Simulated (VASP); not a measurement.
Input of a VASP 6.6.1 run:

The input INCAR:

```
SYSTEM = RaH2
PREC = Accurate ; ENCUT = 500
EDIFF = 1E-6 ; ISMEAR = 0
SIGMA = 0.05 ; LREAL = .False.
LASPH = .True. ; NELM = 120
ALGO = Normal ; ISIF = 2
LWAVE = .False. ; LCHARG = .True.
GGA = PE ; LELF = .True.
LVHAR = .True. ; NBANDS = 13
GGA_COMPAT = .False.
```

Contents of KPOINTS:

```
Automatic mesh
0
Gamma
  6 6 6
  0 0 0
```

POSCAR

```
RaH2
1.0
   -2.3180223969      2.3180223969      3.2720006532
    2.3180223969     -2.3180223969      3.2720006532
    2.3180223969      2.3180223969     -3.2720006532
Ra H
1 2
Direct
    0.0000000000      0.0000000000      0.0000000000
    0.7500000000      0.2500000000      0.5000000000
    0.2500000000      0.7500000000      0.5000000000
```

Potentials or basis: VASP PAW PBE potentials, release 64 (Ra_sv, H).

The run is started by

```bash
$ cat potpaw_PBE.64/Ra_sv/POTCAR potpaw_PBE.64/H/POTCAR > POTCAR
$ mpirun -np 1 vasp_std > vasp.out
```

**Question.** What does it give for the pressure?

**Answer.** -0.1 GPa.

**Question.** Estimate the band gap on the k mesh.

**Answer.** 1.62 eV (least direct gap 1.87 eV).

Caveat: spin-orbit coupling is left out, which moves the levels of the heavy elements. A k mesh can miss the band edges.

Time and hardware: the PBE single point behind this (3 atoms in its input) took 2.7 min of wall time on one MPI rank of Intel Xeon 8259CL. The host was shared, so the time is rough.
